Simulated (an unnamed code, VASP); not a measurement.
## Ni: VASP beside the unnamed code

```
Ni
1.0
     2.41453    0.00000    0.00000
    -1.20727    2.09105    0.00000
     0.00000    0.00000    3.96000
Ni
2
Direct
  0.33333 0.66667 0.25000
  0.66667 0.33333 0.75000
```

Alike in both runs: task single point; functional PBEsol; k mesh 17 × 17 × 9; occupations fermi-dirac, width 0.05 eV; collinear spin.

```csv
,VASP,unnamed code
version,VASP 6.6.1,unnamed code
potentials or method,"VASP PAW PBE potentials, release 64 (Ni)","plane waves (420 eV) with PAW, scalar-relativistic"
plane-wave cutoff (eV),520,420
valence electrons in the cell,20,36
```

```csv
,VASP,unnamed code,unnamed code less VASP
pressure (GPa),10.2,10.4,+0.24
net moment per atom (μB),0.62,0.63,+0.012
size of the moment on the site where the two differ most (μB),0.62,0.66,+0.043
```

VASP's potentials were made for PBE, not for PBEsol, and the unnamed code warns of the same on its side. Site moments also hang on the region over which each program counts them. The functional is the same, so the differences come from potentials, cutoffs and numerics. VASP's potentials hold 20 valence electrons a cell and the unnamed code's 36, so a difference there can come from the potentials and not from the codes.
